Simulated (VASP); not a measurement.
# Al (Fd-3m) in VASP: a series of runs

Runs on Al. Level: PBE. Tasks: single point.

Everything below comes from runs of VASP 6.6.1. Logs are shortened: lines on timing, memory, paths and dates and some standing lists are left out, and cuts for length are marked.

**1. The cell of the first run**

It takes space group Fd-3m (No. 227, cubic). The conventional cell has a = 5.965 Å, b = 5.965 Å, c = 5.965 Å, α = 90.00°, β = 90.00°, γ = 90.00°. Within 3.4 Å of Al (site symmetry -43m) lie 4 Al at 2.58 Å.

**2. Single point, PBE (volume scaled by 0.96)**

Contents of INCAR:

```
ALGO = Normal ; EDIFF = 1E-6
ENCUT = 520 ; GGA = PE
ISIF = 2 ; ISMEAR = -1
LASPH = True ; LCHARG = True
LELF = True ; LREAL = False
LVHAR = True ; LWAVE = False
NBANDS = 10 ; NELM = 60
PREC = Accurate ; SIGMA = 0.08
```

Contents of KPOINTS:

```
k-points
0
Gamma
  9 9 9
```

Contents of POSCAR:

```
Al
1.0
    0.0000000000      2.9824868695      2.9824868695
    2.9824868695      0.0000000000      2.9824868695
    2.9824868695      2.9824868695      0.0000000000
Al
2
Direct
    0.0000000000      0.0000000000      0.0000000000
    0.2500000000      0.2500000000      0.2500000000
```

Potentials or basis: VASP PAW PBE potentials, release 64 (Al).

On the command line:

```
cat potpaw_PBE.64/Al/POTCAR > POTCAR
mpirun -np 1 vasp_std > vasp.out
```

OUTCAR:

```text
EDIFF = 1E-6
   ENCUT = 520
   GGA = PE
   ISIF = 2
   ISMEAR = -1
   LASPH = True
   LREAL = False
   NELM = 60
   PREC = Accurate

 ion  position               nearest neighbor table
   1  0.000  0.000  0.000-   2 2.58   2 2.58   2 2.58   2 2.58
   2  0.250  0.250  0.250-   1 2.58   1 2.58   1 2.58   1 2.58

  LATTYP: Found a face centered cubic cell.
 ALAT       =     5.9649737390

  Lattice vectors:

 A1 = (   0.0000000000,   2.9824868695,   2.9824868695)
 A2 = (   2.9824868695,   0.0000000000,   2.9824868695)
 A3 = (   2.9824868695,   2.9824868695,   0.0000000000)

Analysis of symmetry for initial positions (statically):
=====================================================================
 Subroutine PRICEL returns:
 Original cell was already a primitive cell.

 Routine SETGRP: Setting up the symmetry group for a
 face centered cubic supercell.

 Subroutine GETGRP returns: Found 48 space group operations
 (whereof 24 operations were pure point group operations)
 out of a pool of 48 trial point group operations.

The static configuration has the point symmetry T_d .
 The point group associated with its full space group is O_h .

Analysis of symmetry for dynamics (positions and initial velocities):
=====================================================================
 Subroutine PRICEL returns:
 Original cell was already a primitive cell.

 Routine SETGRP: Setting up the symmetry group for a
 face centered cubic supercell.

 Subroutine GETGRP returns: Found 48 space group operations
 (whereof 24 operations were pure point group operations)
 out of a pool of 48 trial point group operations.

The dynamic configuration has the point symmetry T_d .
 The point group associated with its full space group is O_h .

 Subroutine INISYM returns: Found 48 space group operations
 (whereof 24 operations are pure point group operations),
 and found     1 'primitive' translations

----------------------------------------------------------------------------------------

                                     Primitive cell

  volume of cell :      53.0598

  direct lattice vectors                    reciprocal lattice vectors
     0.000000000  2.982486870  2.982486870    -0.167645332  0.167645332  0.167645332
     2.982486870  0.000000000  2.982486870     0.167645332 -0.167645332  0.167645332
     2.982486870  2.982486870  0.000000000     0.167645332  0.167645332 -0.167645332

  length of vectors
     4.217873380  4.217873380  4.217873380     0.290370232  0.290370232  0.290370232

  position of ions in fractional coordinates (direct lattice)
     0.000000000  0.000000000  0.000000000
     0.250000000  0.250000000  0.250000000

  ion indices of the primitive-cell ions
   primitive index   ion index
                 1           1
                 2           2

----------------------------------------------------------------------------------------

 KPOINTS: k-points

Automatic generation of k-mesh.
 Grid dimensions read from file:
 generate k-points for:    9    9    9

 Generating k-lattice:

  Cartesian coordinates                     Fractional coordinates (reciprocal lattice)
    -0.018627259  0.018627259  0.018627259     0.111111111  0.000000000  0.000000000
     0.018627259 -0.018627259  0.018627259     0.000000000  0.111111111  0.000000000
     0.018627259  0.018627259 -0.018627259     0.000000000  0.000000000  0.111111111

  Length of vectors
     0.032263359  0.032263359  0.032263359

  Shift w.r.t. Gamma in fractional coordinates (k-lattice)
     0.000000000  0.000000000  0.000000000

 Subroutine IBZKPT returns following result:
 ===========================================

 Found     35 irreducible k-points:

 Following reciprocal coordinates:
            Coordinates               Weight
  0.000000  0.000000  0.000000      1.000000
  0.111111  0.000000  0.000000      8.000000
  0.222222  0.000000  0.000000      8.000000
  0.333333  0.000000  0.000000      8.000000
  0.444444  0.000000  0.000000      8.000000
  0.111111  0.111111  0.000000      6.000000
[... 16 lines left out ...]
 -0.333333  0.333333  0.000000     12.000000
  0.444444  0.444444  0.000000      6.000000
 [... further k-points ...]
   k-points           NKPTS =     35   k-points in BZ     NKDIM =     35   number of bands    NBANDS=     10
   number of dos      NEDOS =    301   number of ions     NIONS =      2
   total plane-waves  NPLWV =  32768
   dimension x,y,z NGX =    32 NGY =   32 NGZ =   32
   dimension x,y,z NGXF=    64 NGYF=   64 NGZF=   64
   ions per type =               2
   NGX,Y,Z   is equivalent  to a cutoff of  12.61, 12.61, 12.61 a.u.
   NGXF,Y,Z  is equivalent  to a cutoff of  25.23, 25.23, 25.23 a.u.
 SYSTEM =  unknown system
   PREC   = accura    normal or accurate (medium, high low for compatibility)
   ISTART =      0    job   : 0-new  1-cont  2-samecut
   ICHARG =      2    charge: 1-file 2-atom 10-const
   ISPIN  =      1    spin polarized calculation?
   LNONCOLLINEAR =      F non collinear calculations
   LSORBIT =      F    spin-orbit coupling
   LASPH  =      T    aspherical Exc in radial PAW
   ENCUT  =  520.0 eV  38.22 Ry    6.18 a.u.   7.84  7.84  7.84*2*pi/ulx,y,z
   NELM   =     60;   NELMIN=  2; NELMDL= -5     # of ELM steps
   EDIFF  = 0.1E-05   stopping-criterion for ELM
   LREAL  =      F    real-space projection
   EDIFFG = 0.1E-04   stopping-criterion for IOM
   NSW    =      0    number of steps for IOM
   IBRION =     -1    ionic relax: 0-MD 1-quasi-New 2-CG
   NFREE  =      0    steps in history (QN), initial steepest desc. (CG)
   ISIF   =      2    stress and relaxation
   ISYM   =      2    0-nonsym 1-usesym 2-fastsym
   POTIM  = 0.5000    time-step for ionic-motion
   TEBEG  =    0.0;   TEEND  =   0.0 temperature during run
   PSTRESS=    0.0 pullay stress
   NELECT =       6.0000    total number of electrons
   NUPDOWN=      -1.0000    fix difference up-down
   EMIN   =  10.00;   EMAX   =-10.00  energy-range for DOS
   EFERMI =   0.00;   METHOD = LEGACY
   ISMEAR =    -1;   SIGMA  =   0.08  broadening in eV -4-tet -1-fermi 0-gaus
   EFERMI_NEDOS =   21; number of points for ismear=-14 and -15
   IALGO  =     38    algorithm
   IMIX   =      4    mixing-type and parameters
     AMIX     =   0.40;   BMIX     =  1.00
     AMIX_MAG =   1.60;   BMIX_MAG =  1.00
  volume/ion in A,a.u.               =      26.53       179.03
  Fermi-wavevector in a.u.,A,eV,Ry     =   0.791656  1.496014  8.527041  0.626720
  Thomas-Fermi vector in A             =   1.897240
   LORBIT       =      0    0 simple, 1 ext, 2 COOP (PROOUT), +10 PAW based schemes
   GGA     = PE    functional components
   LHFCALC =     F    Hartree Fock is set to
   AEXX    =    0.0000 exact exchange contribution
   IVDW    =     0    specifies the selected vdW correction
   LEPSILON=     F    determine dielectric tensor
   LRPA    =     F    only Hartree local field effects (RPA)
 non-spin polarized calculation
  energy-cutoff  :      520.00
  volume of cell :       53.06
 maximum number of plane-waves:      1459
   NGX = 15   NGY = 15   NGZ = 15

 number of electron       6.0000000 magnetization

 Free energy of the ion-electron system (eV)
  ---------------------------------------------------
  ext. energy  EPLUGINS =         0.00000000
  ---------------------------------------------------
  free energy    TOTEN  =        -6.00614257 eV

  energy without entropy =       -5.97514030  energy(sigma->0) =       -5.99064143

 E-fermi :   3.0544     XC(G=0):  -8.2693

 val. band max:        3.0147952197   @ k =   0.3333   0.3333   0.0000
 cond. band min:       3.1026332557   @ k =   0.3333   0.2222   0.0000
 fundamental gap:      0.0878380360
 Fermi energy:         3.0543547292

 k-point     1 :       0.0000    0.0000    0.0000
  band No.  band energies     occupation
      1      -4.9798      2.00000
      2       5.2195      0.00000
      3       5.2195      0.00000
      4       5.2195      0.00000
      5       7.0735      0.00000
      6       7.0735      0.00000
      7       7.0735      0.00000
      8       8.6391      0.00000
      9      11.0180      0.00000
     10      11.0409      0.00000

 k-point     2 :       0.1111    0.0000    0.0000
  band No.  band energies     occupation
      1      -4.8395      2.00000
      2       4.0509      0.00001
      3       4.9936      0.00000
      4       4.9936      0.00000
      5       7.1844      0.00000
      6       7.4000      0.00000
      7       7.4000      0.00000
      8       9.4088      0.00000
      9      10.6021      0.00000
     10      10.6021      0.00000

 k-point     3 :       0.2222    0.0000    0.0000
  band No.  band energies     occupation
      1      -4.4258      2.00000
      2       2.2485      1.99992
      3       4.6182      0.00000
      4       4.6182      0.00000
      5       6.8996      0.00000
      6       7.8113      0.00000
      7       7.8113      0.00000
      8      10.4138      0.00000
      9      10.4138      0.00000
     10      10.8365      0.00000

 k-point     4 :       0.3333    0.0000    0.0000
  band No.  band energies     occupation
      1      -3.7716      2.00000
      2       0.5799      2.00000
      3       4.3348      0.00000
      4       4.3348      0.00000
      5       6.6083      0.00000
      6       7.7137      0.00000
      7       7.7137      0.00000
      8      11.0494      0.00000
      9      11.3047      0.00000
     10      11.3047      0.00000

 k-point     5 :       0.4444    0.0000    0.0000
  band No.  band energies     occupation
      1      -3.0432      2.00000
      2      -0.6711      2.00000
      3       4.1921      0.00000
      4       4.1921      0.00000
      5       6.4515      0.00000
      6       7.5103      0.00000
      7       7.5103      0.00000
      8      10.7319      0.00000
      9      12.8706      0.00000
     10      12.8706      0.00000

 k-point     6 :       0.1111    0.1111    0.0000
  band No.  band energies     occupation
      1      -4.7925      2.00000
      2       4.3733      0.00000
      3       4.5618      0.00000
      4       4.5618      0.00000
      5       6.6114      0.00000
      6       7.9614      0.00000
      7       7.9614      0.00000
      8       9.1073      0.00000
      9      10.1993      0.00000
     10      11.2190      0.00000
[... 183 lines left out ...]
 k-point    21 :       0.4444    0.3333    0.0000
  band No.  band energies     occupation
      1      -2.6720      2.00000
      2       0.1824      2.00000
      3       2.2953      1.99985
      4       2.8808      1.79485
      5       5.4303      0.00000
      6       6.3224      0.00000
      7      11.3525      0.00000
      8      11.5126      0.00000
      9      14.1135      0.00000
     10      14.8823      0.00000

 k-point    22 :      -0.4444    0.3333    0.0000
  band No.  band energies     occupation
      1      -1.9440      2.00000
      2      -0.6231      2.00000
      3       1.4323      2.00000
      4       2.9817      1.42534
      5       5.5655      0.00000
      6       7.7853      0.00000
      7      10.9509      0.00000
      8      11.3273      0.00000
      9      12.6907      0.00000
     10      13.1236      0.00000

 k-point    23 :      -0.3333    0.3333    0.0000
  band No.  band energies     occupation
      1      -2.0805      2.00000
      2      -0.4762      2.00000
      3       1.0937      2.00000
      4       3.3049      0.08360
      5       5.9350      0.00000
      6       9.5469      0.00000
      7      10.4247      0.00000
      8      10.9442      0.00000
      9      11.0806      0.00000
     10      11.4724      0.00000

 k-point    24 :       0.4444    0.4444    0.0000
  band No.  band energies     occupation
      1      -2.0851      2.00000
      2      -0.5789      2.00000
      3       2.6797      1.98168
      4       2.6797      1.98168
      5       5.0781      0.00000
      6       5.3507      0.00000
      7      13.0070      0.00000
      8      13.0070      0.00000
      9      14.2204      0.00000
     10      14.8743      0.00000

 [... further k-points ...]
[... 5 lines left out ...]
  --------------------------------------------------------------------------------------
  -------------------------------------------------------------------------------------
  Total        0.5419365      0.5419365      0.5419365      0.0000000      0.0000000     -0.0000000
  in kB       16.3641455     16.3641455     16.3641455      0.0000000      0.0000000     -0.0000000
  external PRESSURE =      16.3641455 kB  Pullay stress =       0.0000000 kB

 VOLUME and BASIS-vectors are now :
 -----------------------------------------------------------------------------
  energy-cutoff  :      520.00
  volume of cell :       53.06
      direct lattice vectors                 reciprocal lattice vectors
     0.000000000  2.982486870  2.982486870    -0.167645332  0.167645332  0.167645332
     2.982486870  0.000000000  2.982486870     0.167645332 -0.167645332  0.167645332
     2.982486870  2.982486870  0.000000000     0.167645332  0.167645332 -0.167645332

 POSITION                                       TOTAL-FORCE (eV/Angst)
 -----------------------------------------------------------------------------------
      0.00000      0.00000      0.00000         0.000000      0.000000      0.000000
      1.49124      1.49124      1.49124        -0.000000     -0.000000     -0.000000
 -----------------------------------------------------------------------------------
    total drift:                               -0.000000      0.000000      0.000000

  FREE ENERGIE OF THE ION-ELECTRON SYSTEM (eV)
  ---------------------------------------------------
  free  energy   TOTEN  =        -6.0061425669 eV

  energy  without entropy=       -5.9751402955  energy(sigma->0) =       -5.99064143
```

Wall time 21 s (1 thread of AMD EPYC 7R13, shared host); peak memory 0.14 GiB.

Results:

```yaml
Free_energy: -6.0061 eV
Pressure: 1.6 GPa
Band_gap_on_the_k_mesh: zero (band 3 reaches 5.22 eV, above the bottom of band 4 at 2.00 eV)
```

(Part 1 of 2 ends here.)
